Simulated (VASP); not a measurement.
Set up this calculation in VASP 6.6.1, as the native input.

```
Task                   : single point
Functional             : PBE
Potentials or basis    : VASP PAW PBE potentials, release 64 (La, Fe, Si, O)
Cutoff                 : 520 eV
k mesh                 : 8 × 8 × 4
Occupations            : gaussian, width 0.05 eV
Spin                   : no spin polarisation
Dipole correction      : no
Further INCAR settings : ALGO = Normal; EDIFF = 1e-06; NBANDS = 39
```

The structure of LaFeSiO lies in POSCAR:

```
LaFeSiO
1.0
    4.1014523582      0.0000000000      0.0000000000
    0.0000000000      4.1014523582      0.0000000000
    0.0000000000      0.0000000000      8.0415376442
La Fe Si O
2 2 2 2
Direct
    0.5000000000      0.0000000000      0.1508114442
    0.0000000000      0.5000000000      0.8491885558
    0.0000000000      0.0000000000      0.5000000000
    0.5000000000      0.5000000000      0.5000000000
    0.5000000000      0.0000000000      0.6089462972
    0.0000000000      0.5000000000      0.3910537028
    0.0000000000      0.0000000000      0.0000000000
    0.5000000000      0.5000000000      0.0000000000
```

These files were run (other wordings do the same):

INCAR

```
ALGO = Normal
EDIFF = 1E-6
ENCUT = 520
GGA = PE
ISIF = 2
ISMEAR = 0
LASPH = True
LCHARG = False
LREAL = False
LWAVE = False
NBANDS = 39
NELM = 60
PREC = Accurate
SIGMA = 0.05
```

KPOINTS

```
k-points
0
Gamma
  8 8 4
```

Potentials or basis: VASP PAW PBE potentials, release 64 (La, Fe, Si, O).

Launch:

```sh
$ cat potpaw_PBE.64/La/POTCAR potpaw_PBE.64/Fe/POTCAR potpaw_PBE.64/Si/POTCAR potpaw_PBE.64/O/POTCAR > POTCAR
$ mpirun -np 1 vasp_std > vasp.out
```

Results of the run:

| Property | Result |
| --- | --- |
| Pressure | 1.8 GPa |
| Largest force | 0.011 eV/Å |
| Band gap on the k mesh | zero (bands 29 and 30 overlap by 0.32 eV) |

Caveat: spin-orbit coupling is left out, which moves the levels of the heavy elements; the run has no spin polarisation.

Run time: 12 min on 1 thread of Intel Xeon 8259CL, on a shared host, peak memory 0.42 GiB.
